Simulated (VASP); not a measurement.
InSe, 8 atoms in the cell. The cell holds a slab with vacuum, 8 atoms: a = 4.027 Å, b = 4.027 Å, c = 28.271 Å, α = 90.00°, β = 90.00°, γ = 120.00°.  This cell differs from its parent crystal: layers slid over each other.

- Program: VASP 6.6.1
- Task: single point
- Functional: PBE
- Dispersion: D3(BJ)
- Potentials or basis: VASP PAW PBE potentials, release 64 (Se, In_d)
- Cutoff: 520 eV
- k mesh: 9 × 9 × 1
- Occupations: gaussian, width 0.05 eV
- Spin: no spin polarisation
- Dipole correction: yes
- Further INCAR settings: ALGO = Normal; EDIFF = 1e-07; NBANDS = 48

Potentials or basis: VASP PAW PBE potentials, release 64 (Se, In_d).

Run with:

```sh
$ cat potpaw_PBE.64/Se/POTCAR potpaw_PBE.64/In_d/POTCAR > POTCAR
$ mpirun -np 1 vasp_std > vasp.out
```

Hardware: 1 thread of Intel(R) Xeon(R) Platinum 8559C (Emerald Rapids), on a shared host.

Question: How long does it take, and how much memory?

Answer: Wall time 6.2 min on 1 thread of Intel(R) Xeon(R) Platinum 8559C (Emerald Rapids) (shared host), peak memory 0.51 GiB. Counts: scf iterations 25, k points 12.
